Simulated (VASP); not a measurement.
# Cu (Fm-3m) in VASP: notebook

The runs below take Cu through single point, relaxation of cell and atoms, with LDA.

Everything below comes from runs of VASP 6.6.1. Logs are shortened: lines on timing, memory, paths and dates and some standing lists are left out, and cuts for length are marked.

## 1. The cell of the first run

It takes space group Fm-3m (No. 225, cubic). The conventional cell has a = 3.518 Å, b = 3.518 Å, c = 3.518 Å, α = 90.00°, β = 90.00°, γ = 90.00°. Cu (site symmetry m-3m) has 12 Cu at 2.49 Å within 3.3 Å.

## 2. Single point, LDA

File INCAR:

```
SYSTEM = Cu
  PREC = Accurate
  ENCUT = 600
  EDIFF = 1E-6
  ISMEAR = 0
  SIGMA = 0.1
  LREAL = .FALSE.
  LASPH = .TRUE.
  NELM = 120
  ALGO = Normal
  ISIF = 2
  LWAVE = .FALSE.
  LCHARG = .FALSE.
  NBANDS = 12
  GGA_COMPAT = .FALSE.
```

File KPOINTS:

```
regular mesh
0
G
  20 20 20
  0 0 0
```

File POSCAR:

```
Cu
1.0
    0.0000000000      1.7591667402      1.7591667402
    1.7591667402      0.0000000000      1.7591667402
    1.7591667402      1.7591667402      0.0000000000
Cu
1
Direct
    0.0000000000      0.0000000000      0.0000000000
```

Potentials or basis: VASP PAW LDA potentials, release 64 (Cu).

Command:

```console
cat potpaw_LDA.64/Cu/POTCAR > POTCAR
mpirun -np 1 vasp_std > vasp.out
```

OUTCAR:

```text
SYSTEM = Cu
   PREC = Accurate
   ENCUT = 600
   EDIFF = 1E-6
   ISMEAR = 0
   LREAL = .FALSE.
   LASPH = .TRUE.
   NELM = 120
   ISIF = 2

 ion  position               nearest neighbor table
   1  0.000  0.000  0.000-

  LATTYP: Found a face centered cubic cell.
 ALAT       =     3.5183334804

  Lattice vectors:

 A1 = (   0.0000000000,   1.7591667402,   1.7591667402)
 A2 = (   1.7591667402,   0.0000000000,   1.7591667402)
 A3 = (   1.7591667402,   1.7591667402,   0.0000000000)

Analysis of symmetry for initial positions (statically):
=====================================================================
 Subroutine PRICEL returns:
 Original cell was already a primitive cell.

 Routine SETGRP: Setting up the symmetry group for a
 face centered cubic supercell.

 Subroutine GETGRP returns: Found 48 space group operations
 (whereof 48 operations were pure point group operations)
 out of a pool of 48 trial point group operations.

The static configuration has the point symmetry O_h .

Analysis of symmetry for dynamics (positions and initial velocities):
=====================================================================
 Subroutine PRICEL returns:
 Original cell was already a primitive cell.

 Routine SETGRP: Setting up the symmetry group for a
 face centered cubic supercell.

 Subroutine GETGRP returns: Found 48 space group operations
 (whereof 48 operations were pure point group operations)
 out of a pool of 48 trial point group operations.

The dynamic configuration has the point symmetry O_h .

 Subroutine INISYM returns: Found 48 space group operations
 (whereof 48 operations are pure point group operations),
 and found     1 'primitive' translations

----------------------------------------------------------------------------------------

                                     Primitive cell

  volume of cell :      10.8881

  direct lattice vectors                    reciprocal lattice vectors
     0.000000000  1.759166740  1.759166740    -0.284225474  0.284225474  0.284225474
     1.759166740  0.000000000  1.759166740     0.284225474 -0.284225474  0.284225474
     1.759166740  1.759166740  0.000000000     0.284225474  0.284225474 -0.284225474

  length of vectors
     2.487837462  2.487837462  2.487837462     0.492292961  0.492292961  0.492292961

  position of ions in fractional coordinates (direct lattice)
     0.000000000  0.000000000  0.000000000

  ion indices of the primitive-cell ions
   primitive index   ion index
                 1           1

----------------------------------------------------------------------------------------

 KPOINTS: regular mesh

Automatic generation of k-mesh.
 Grid dimensions read from file:
 generate k-points for:   20   20   20

 Generating k-lattice:

  Cartesian coordinates                     Fractional coordinates (reciprocal lattice)
    -0.014211274  0.014211274  0.014211274     0.050000000  0.000000000  0.000000000
     0.014211274 -0.014211274  0.014211274     0.000000000  0.050000000  0.000000000
     0.014211274  0.014211274 -0.014211274     0.000000000  0.000000000  0.050000000

  Length of vectors
     0.024614648  0.024614648  0.024614648

  Shift w.r.t. Gamma in fractional coordinates (k-lattice)
     0.000000000  0.000000000  0.000000000

 Subroutine IBZKPT returns following result:
 ===========================================

 Found    256 irreducible k-points:

 Following reciprocal coordinates:
            Coordinates               Weight
  0.000000  0.000000  0.000000      1.000000
  0.050000  0.000000  0.000000      8.000000
  0.100000  0.000000  0.000000      8.000000
  0.150000  0.000000  0.000000      8.000000
  0.200000  0.000000  0.000000      8.000000
  0.250000  0.000000  0.000000      8.000000
[... 16 lines left out ...]
 -0.400000  0.050000  0.000000     24.000000
 -0.350000  0.050000  0.000000     24.000000
 [... further k-points ...]
   k-points           NKPTS =    256   k-points in BZ     NKDIM =    256   number of bands    NBANDS=     12
   number of dos      NEDOS =    301   number of ions     NIONS =      1
   total plane-waves  NPLWV =   8000
   dimension x,y,z NGX =    20 NGY =   20 NGZ =   20
   dimension x,y,z NGXF=    40 NGYF=   40 NGZF=   40
   ions per type =               1
   NGX,Y,Z   is equivalent  to a cutoff of  13.36, 13.36, 13.36 a.u.
   NGXF,Y,Z  is equivalent  to a cutoff of  26.73, 26.73, 26.73 a.u.
 SYSTEM =  Cu
   PREC   = accura    normal or accurate (medium, high low for compatibility)
   ISTART =      0    job   : 0-new  1-cont  2-samecut
   ICHARG =      2    charge: 1-file 2-atom 10-const
   ISPIN  =      1    spin polarized calculation?
   LNONCOLLINEAR =      F non collinear calculations
   LSORBIT =      F    spin-orbit coupling
   LASPH  =      T    aspherical Exc in radial PAW
   ENCUT  =  600.0 eV  44.10 Ry    6.64 a.u.   4.97  4.97  4.97*2*pi/ulx,y,z
   NELM   =    120;   NELMIN=  2; NELMDL= -5     # of ELM steps
   EDIFF  = 0.1E-05   stopping-criterion for ELM
   LREAL  =      F    real-space projection
   EDIFFG = 0.1E-04   stopping-criterion for IOM
   NSW    =      0    number of steps for IOM
   IBRION =     -1    ionic relax: 0-MD 1-quasi-New 2-CG
   NFREE  =      0    steps in history (QN), initial steepest desc. (CG)
   ISIF   =      2    stress and relaxation
   ISYM   =      2    0-nonsym 1-usesym 2-fastsym
   POTIM  = 0.5000    time-step for ionic-motion
   TEBEG  =    0.0;   TEEND  =   0.0 temperature during run
   PSTRESS=    0.0 pullay stress
   NELECT =      11.0000    total number of electrons
   NUPDOWN=      -1.0000    fix difference up-down
   EMIN   =  10.00;   EMAX   =-10.00  energy-range for DOS
   EFERMI =   0.00;   METHOD = LEGACY
   ISMEAR =     0;   SIGMA  =   0.10  broadening in eV -4-tet -1-fermi 0-gaus
   EFERMI_NEDOS =   21; number of points for ismear=-14 and -15
   IALGO  =     38    algorithm
   IMIX   =      4    mixing-type and parameters
     AMIX     =   0.40;   BMIX     =  1.00
     AMIX_MAG =   1.60;   BMIX_MAG =  1.00
  volume/ion in A,a.u.               =      10.89        73.48
  Fermi-wavevector in a.u.,A,eV,Ry     =   1.642689  3.104232 36.714337  2.698428
  Thomas-Fermi vector in A             =   2.732949
   LORBIT       =      0    0 simple, 1 ext, 2 COOP (PROOUT), +10 PAW based schemes
   GGA     = CA    functional components
   LHFCALC =     F    Hartree Fock is set to
   AEXX    =    0.0000 exact exchange contribution
   IVDW    =     0    specifies the selected vdW correction
   LEPSILON=     F    determine dielectric tensor
   LRPA    =     F    only Hartree local field effects (RPA)
 non-spin polarized calculation
 Gauss-broadening in eV      SIGMA  =   0.10
  energy-cutoff  :      600.00
  volume of cell :       10.89
 maximum number of plane-waves:       380
   NGX =  9   NGY =  9   NGZ =  9

 number of electron      10.9999998 magnetization

 Free energy of the ion-electron system (eV)
  ---------------------------------------------------
  ext. energy  EPLUGINS =         0.00000000
  ---------------------------------------------------
  free energy    TOTEN  =        -4.70907004 eV

  energy without entropy =       -4.70782040  energy(sigma->0) =       -4.70844522

 E-fermi :   8.3778     XC(G=0): -13.5845

 val. band max:        8.3215827603   @ k =   0.4500   0.3000   0.0000
 cond. band min:       8.3884461419   @ k =   0.5000   0.2500   0.1000
 fundamental gap:      0.0668633816
 Fermi energy:         8.3777717584

 k-point     1 :       0.0000    0.0000    0.0000
  band No.  band energies     occupation
      1      -1.5818      2.00000
      2       5.0687      2.00000
      3       5.0687      2.00000
      4       5.0687      2.00000
      5       6.0189      2.00000
      6       6.0189      2.00000
      7      31.7238      0.00000
      8      34.8449      0.00000
      9      34.8449      0.00000
     10      34.8449      0.00000
     11      37.4632      0.00000
     12      37.4632      0.00000

 k-point     2 :       0.0500    0.0000    0.0000
  band No.  band energies     occupation
      1      -1.4851      2.00000
      2       5.0463      2.00000
      3       5.0886      2.00000
      4       5.0886      2.00000
      5       6.0108      2.00000
      6       6.0108      2.00000
      7      31.2919      0.00000
      8      33.5200      0.00000
      9      34.5405      0.00000
     10      34.5405      0.00000
     11      37.8965      0.00000
     12      37.8965      0.00000

 k-point     3 :       0.1000    0.0000    0.0000
  band No.  band energies     occupation
      1      -1.1979      2.00000
      2       4.9843      2.00000
      3       5.1418      2.00000
      4       5.1418      2.00000
      5       5.9923      2.00000
      6       5.9923      2.00000
      7      29.3868      0.00000
      8      32.6724      0.00000
      9      33.9446      0.00000
     10      33.9446      0.00000
     11      38.8376      0.00000
     12      38.8376      0.00000

 k-point     4 :       0.1500    0.0000    0.0000
  band No.  band energies     occupation
      1      -0.7296      2.00000
      2       4.8982      2.00000
      3       5.2076      2.00000
      4       5.2076      2.00000
      5       5.9831      2.00000
      6       5.9831      2.00000
      7      26.7765      0.00000
      8      32.3921      0.00000
      9      33.3450      0.00000
     10      33.3450      0.00000
     11      39.3088      0.00000
     12      39.7040      0.00000

 k-point     5 :       0.2000    0.0000    0.0000
  band No.  band energies     occupation
      1      -0.1002      2.00000
      2       4.8154      2.00000
      3       5.2521      2.00000
      4       5.2521      2.00000
      5       6.0147      2.00000
      6       6.0147      2.00000
      7      24.1156      0.00000
      8      32.0985      0.00000
      9      32.8241      0.00000
     10      32.8241      0.00000
     11      39.3282      0.00000
     12      39.3678      0.00000
[... 228 lines left out ...]
      1       2.8533      2.00000
      2       4.9995      2.00000
      3       5.0702      2.00000
      4       6.2355      2.00000
      5       6.6650      2.00000
      6       7.6275      2.00000
      7      12.6575      0.00000
      8      29.5327      0.00000
      9      30.8053      0.00000
     10      30.9795      0.00000
     11      35.5728      0.00000
     12      35.7628      0.00000

 k-point    22 :      -0.4500    0.0500    0.0000
  band No.  band energies     occupation
      1       2.8375      2.00000
      2       5.0085      2.00000
      3       5.0708      2.00000
      4       6.2116      2.00000
      5       6.6226      2.00000
      6       7.5126      2.00000
      7      12.8932      0.00000
      8      29.3010      0.00000
      9      30.9189      0.00000
     10      31.3268      0.00000
     11      35.1813      0.00000
     12      36.0336      0.00000

 k-point    23 :      -0.4000    0.0500    0.0000
  band No.  band energies     occupation
      1       2.7045      2.00000
      2       5.0450      2.00000
      3       5.0981      2.00000
      4       5.8626      2.00000
      5       6.5204      2.00000
      6       7.0112      2.00000
      7      14.2544      0.00000
      8      29.1487      0.00000
      9      31.1140      0.00000
     10      32.0114      0.00000
     11      34.9910      0.00000
     12      36.4318      0.00000

 k-point    24 :      -0.3500    0.0500    0.0000
  band No.  band energies     occupation
      1       2.3676      2.00000
      2       5.1023      2.00000
      3       5.1481      2.00000
      4       5.2879      2.00000
      5       6.3726      2.00000
      6       6.6891      2.00000
      7      16.1668      0.00000
      8      29.1163      0.00000
      9      31.5058      0.00000
     10      32.7871      0.00000
     11      35.0606      0.00000
     12      36.9080      0.00000

 [... further k-points ...]

------------------------ aborting loop because EDIFF is reached ----------------------------------------

  FORCE on cell =-STRESS in cart. coord.  units (eV):
  Direction    XX          YY          ZZ          XY          YZ          ZX
  --------------------------------------------------------------------------------------
  -------------------------------------------------------------------------------------
  Total        0.0625118      0.0625118      0.0625118      0.0000000     -0.0000000      0.0000000
  in kB        9.1985960      9.1985960      9.1985960      0.0000000     -0.0000000      0.0000000
  external PRESSURE =       9.1985960 kB  Pullay stress =       0.0000000 kB

 VOLUME and BASIS-vectors are now :
 -----------------------------------------------------------------------------
  energy-cutoff  :      600.00
  volume of cell :       10.89
      direct lattice vectors                 reciprocal lattice vectors
     0.000000000  1.759166740  1.759166740    -0.284225474  0.284225474  0.284225474
     1.759166740  0.000000000  1.759166740     0.284225474 -0.284225474  0.284225474
     1.759166740  1.759166740  0.000000000     0.284225474  0.284225474 -0.284225474

 POSITION                                       TOTAL-FORCE (eV/Angst)
 -----------------------------------------------------------------------------------
      0.00000      0.00000      0.00000        -0.000000     -0.000000     -0.000000
 -----------------------------------------------------------------------------------
    total drift:                                0.000000      0.000000      0.000000

  FREE ENERGIE OF THE ION-ELECTRON SYSTEM (eV)
  ---------------------------------------------------
  free  energy   TOTEN  =        -4.7090700397 eV

  energy  without entropy=       -4.7078204012  energy(sigma->0) =       -4.70844522
```

Wall time 33 s (1 thread of Intel Xeon 8481C, shared host); peak memory 0.15 GiB.

Results:

* Free energy: -4.7091 eV
* Pressure: 0.9 GPa
* Band gap on the k mesh: zero (an odd number of electrons rules out a gap without spin polarisation)

## 3. Single point, LDA

This run uses another cell than the first one, of 11.49 Å³/atom.

File INCAR:

```
  PREC = Accurate
  ENCUT = 600
  EDIFF = 1E-6
  ISMEAR = 0
  SIGMA = 0.1
  LREAL = False
  LASPH = True
  NELM = 120
  ALGO = Normal
  ISIF = 2
  LWAVE = False
  LCHARG = False
  GGA = CA
  NBANDS = 12
  GGA_COMPAT = False
```

File KPOINTS:

```
regular mesh
0
Gamma
  8 8 8
```

File POSCAR:

```
Cu
1.0
    0.0000000000      1.7909550000      1.7909550000
    1.7909550000      0.0000000000      1.7909550000
    1.7909550000      1.7909550000      0.0000000000
Cu
1
Direct
    0.0000000000      0.0000000000      0.0000000000
```

Potentials or basis: VASP PAW LDA potentials, release 64 (Cu).

Command:

```console
cat potpaw_LDA.64/Cu/POTCAR > POTCAR
mpirun -np 1 vasp_std > vasp.out
```

Wall time 3.5 s (1 thread of Intel Xeon 8481C, shared host); peak memory 0.12 GiB.

Results (log left out):

| Item | Value |
| --- | --- |
| Free energy | -4.6616 eV |
| Pressure | -7.1 GPa |
| Band gap on the k mesh | zero (an odd number of electrons rules out a gap without spin polarisation) |

Levels at points of the mesh, in eV from the Fermi level:
| k point | band 3 | band 4 | band 5 | band 6 | band 7 | band 8 | band 9 | band 10 |
| --- | --- | --- | --- | --- | --- | --- | --- | --- |
| (0.00, 0.00, 0.00) | -3.08 | -3.08 | -2.20 | -2.20 | 22.97 | 25.66 | 25.66 | 25.66 |
| (0.50, 0.00, 0.00) | -3.11 | -1.61 | -1.61 | -0.99 | 3.94 | 21.48 | 22.42 | 22.42 |
| (0.50, 0.50, 0.00) | -1.62 | -1.46 | -1.46 | 1.54 | 7.38 | 13.29 | 13.29 | 18.00 |

Caveat: the k points lie up to 0.38 Å⁻¹ apart, too coarse for converged energies and pressures of a metal.

(Part 1 of 2 ends here.)

The gap in the log of VASP goes by the Fermi energy; the results here count the filled bands.